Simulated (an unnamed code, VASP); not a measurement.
Given: the input of a run of VASP 6.6.1 on H.

File INCAR:

```
SYSTEM = H
  ALGO = Normal
  EDIFF = 1E-7
  EDIFFG = -0.01
  ENCUT = 600
  GGA = PS
  IBRION = 2
  ISIF = 3
  ISMEAR = -1
  LASPH = .True.
  LCHARG = .False.
  LREAL = .False.
  LWAVE = .False.
  NELM = 80
  NSW = 60
  PREC = Accurate
  SIGMA = 0.05
```

The input KPOINTS:

```
k-points
0
Gamma
  10 10 26
  0 0 0
```

POSCAR

```
H
1.0
    2.6496387389      0.0000000000      0.0000000000
    0.0000000000      2.6496387389      0.0000000000
    0.0000000000      0.0000000000      0.9804929200
H
1
Direct
    0.0000000000      0.0000000000      0.5000000000
```

Potentials or basis: VASP PAW PBE potentials, release 64 (H).

Command:

```bash
$ cat potpaw_PBE.64/H/POTCAR > POTCAR
$ mpirun -np 1 vasp_std > vasp.out
```

Q: Translate it to the unnamed code. Potentials there: unnamed-code PAW.

A: As run (the cutoff follows the program's own potentials):

Contents of input.yaml:

```yaml
crystal:
  lattice:
    - [2.6496387389, 0.0, 0.0]
    - [0.0, 2.6496387389, 0.0]
    - [0.0, 0.0, 0.98049292]
  atoms:
    - { symbol: H, position: [0.0, 0.0, 0.5] }
hamiltonian:
  xc: pbesol
  pseudopotentials: { kind: paw }
kpoints:
  mp_grid: { grid: [10, 10, 26] }
scf:
  occupations: { method: fermi_dirac, width: 0.05 }
output:
  forces: true
  stress: true
  eigenvalues: true
relax:
  f_tol: 0.01
  max_steps: 40
  cell: { stress_tol: 0.05 }
```

Potentials or basis: unnamed-code PAW.

The run is started by

```console
$ dft run input.yaml --threads 2 --pin off --max-ram 5632MiB --backend cpu --events-out ev --progress --plain --runs-dir out
```

Both were run:

|  | VASP | unnamed code | unnamed code less VASP |
| --- | --- | --- | --- |
| relaxed volume (Å³/atom) | 8.70 | 10.26 | +1.560 |
| relaxed cell length with the largest relative difference (Å) | 2.965 | 3.218 | +0.2528 |

VASP's potentials were made for PBE, not for PBEsol. One of these differences is far larger than is usual between the two programs; its cause wasn't traced.

Noted on VASP's run: the volume moved by over 15 %. Noted on the unnamed code's run: the volume moved by over 15 %; the plane-wave basis is chosen anew once the cell has moved, so the energies of steps on either side of that aren't comparable.

How long it took:

|  | VASP | unnamed code |
| --- | --- | --- |
| wall time | not given | 9.7 s |
| run on | 1 core | 2 threads |
| processor | Intel Xeon 8259CL | Intel Xeon Platinum 8488C (Sapphire Rapids) |
| launch command | `mpirun -np 1 vasp_std > vasp.out` | `dft run input.yaml --threads 2 --pin off --max-ram 5632MiB --backend cpu --events-out ev --progress --plain --runs-dir out` |

Each run was timed once on a host shared with other jobs, which can slow it. The unnamed code's time covers its whole relaxation, of 14 steps. The unnamed code was a development build. These times show the scale of the cost.
